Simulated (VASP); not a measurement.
Crystal: NaH.

```
Na H
1.0
     2.82734    0.00000    0.00000
    -1.41367    2.44855    0.00000
     0.00000    0.00000   10.83520
Na H
4 4
Cartesian
  1.4137 0.8162 9.5041
  0.0000 1.6324 1.3311
  0.0000 1.6324 4.0865
  1.4137 0.8162 6.7487
  0.0000 0.0000 0.0000
  0.0000 0.0000 5.4176
  1.4137 0.8162 2.7088
  0.0000 1.6324 8.1264
```

The cell was generated, and may not be a known phase.

- Program: VASP 6.6.1
- Task: relaxation of cell and atoms
- Functional: PBE
- Potentials or basis: VASP PAW PBE potentials, release 64 (Na_sv, H)
- Cutoff: 1130 eV
- k mesh: 6 × 6 × 2
- Occupations: gaussian, width 0.1 eV
- Spin: no spin polarisation

At the start: pressure 19.7 GPa; volume 9.38 Å³/atom.

Q: How do energy, volume and symmetry change on relaxing?

A: Over 9 steps the energy falls by 226.3 meV/atom and the volume is 14.06 Å³/atom (+50.0 %); space group P6_3/mmc (No. 194, to 0.1 Å) before and after.

The path:
```tsv
step	energy change (eV)	largest force (eV/Å)	pressure (GPa)	volume (Å³)
1	0.0000	0.1141	19.73	75.01
2	-1.1876	0.0090	8.34	88.24
3	-1.6979	0.0636	1.87	103.72
4	-1.7600	0.0868	0.17	110.98
5	-1.7643	0.0931	-0.33	113.70
6	-1.7901	0.0796	-0.24	113.36
7	-1.8089	0.0570	-0.08	112.76
8	-1.8093	0.0537	-0.05	112.66
9	-1.8101	0.0257	-0.02	112.51
```

Final structure:
```
CELL_PARAMETERS angstrom
3.37157 0.00000 0.00000
-1.68578 2.91986 0.00000
0.00000 0.00000 11.42865
ATOMIC_POSITIONS crystal
Na 0.66667 0.33333 0.87771
Na 0.33333 0.66667 0.12229
Na 0.33333 0.66667 0.37771
Na 0.66667 0.33333 0.62229
H 0.00000 0.00000 0.00000
H 0.00000 0.00000 0.50000
H 0.66667 0.33333 0.25000
H 0.33333 0.66667 0.75000
```

Caveat: the k points lie up to 0.36 Å⁻¹ apart in the final cell; the volume moved by over 15 % at a fixed basis, so the end points are rough.

The PBE cell relaxation behind this (8 atoms in its input) took 8.1 min (wall time) on one MPI rank of Intel Xeon Platinum 8375C (Ice Lake). Command: `mpirun -np 1 vasp_std > vasp.out`. The host was shared, so the time is rough.
